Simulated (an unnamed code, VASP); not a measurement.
Hg in VASP and in the unnamed code

INCAR

```
SYSTEM = Hg
PREC = Accurate
ENCUT = 520
EDIFF = 1E-6
ISMEAR = 0
SIGMA = 0.1
LREAL = .False.
LASPH = .True.
NELM = 80
ALGO = Normal
ISIF = 2
LWAVE = .False.
LCHARG = .True.
GGA = PE
LELF = .True.
LVHAR = .True.
NBANDS = 12
```

The input KPOINTS:

```
Automatic mesh
0
Gamma
  16 16 16
  0 0 0
```

Contents of POSCAR:

```
Hg
1.0
   -2.0445068118      2.0445068118      1.7532906501
    2.0445068118     -2.0445068118      1.7532906501
    2.0445068118      2.0445068118     -1.7532906501
Hg
1
Direct
    0.0000000000      0.0000000000      0.0000000000
```

Input for the unnamed code:

```yaml
crystal:
  lattice:
    - [-2.0445068118, 2.0445068118, 1.7532906501]
    - [2.0445068118, -2.0445068118, 1.7532906501]
    - [2.0445068118, 2.0445068118, -1.7532906501]
  atoms:
    - { symbol: Hg, position: [0.0, 0.0, 0.0] }
basis:
  ecutwfc: 420
kpoints:
  mp_grid: { grid: [16, 16, 16] }
hamiltonian:
  xc: pbe
scf:
  occupations: { method: gaussian, width: 0.1 }
output:
  forces: true
  stress: true
  eigenvalues: true
  populations: true
```

Alike in both runs: task single point; functional PBE; k mesh 16 × 16 × 16; occupations gaussian, width 0.1 eV; no spin polarisation.

|  | VASP | unnamed code |
| --- | --- | --- |
| version | VASP 6.6.1 | unnamed code |
| potentials or method | VASP PAW PBE potentials, release 64 (Hg) | scalar-relativistic, plane waves, PAW |
| plane-wave cutoff (eV) | 520 | 420 |
| valence electrons in the cell | 12 | 20 |

```tsv
	VASP	unnamed code	unnamed code less VASP
gap on the k mesh at the Fermi level (eV)	none	none	-
pressure (GPa)	0.1	0.0	-0.09
traceless stress, the component that is largest in VASP (GPa)	0.42	0.42	-0.006
```

A gap of «none» marks a metal or a gap that the smearing closes. VASP's potentials hold 12 valence electrons a cell and the unnamed code's 20, so a difference there can come from the potentials and not from the codes.

Spin-orbit coupling is off throughout.

Cost of the runs:

|  | VASP | unnamed code |
| --- | --- | --- |
| wall time | not given | 16 s |
| run on | 1 core | 1 thread |
| processor | Intel Xeon Platinum 8259CL (Skylake/Cascade Lake) | not recorded |
| launch command | `mpirun -np 1 vasp_std > vasp.out` | `dft run input.yaml --threads 1 --pin off --max-ram 1331MiB --backend cpu --events-out ev --progress --plain --runs-dir out` |

Each time is that of a single run on a shared host, so it is rough. A run may also have computed things that aren't shown. The unnamed code was a development build.
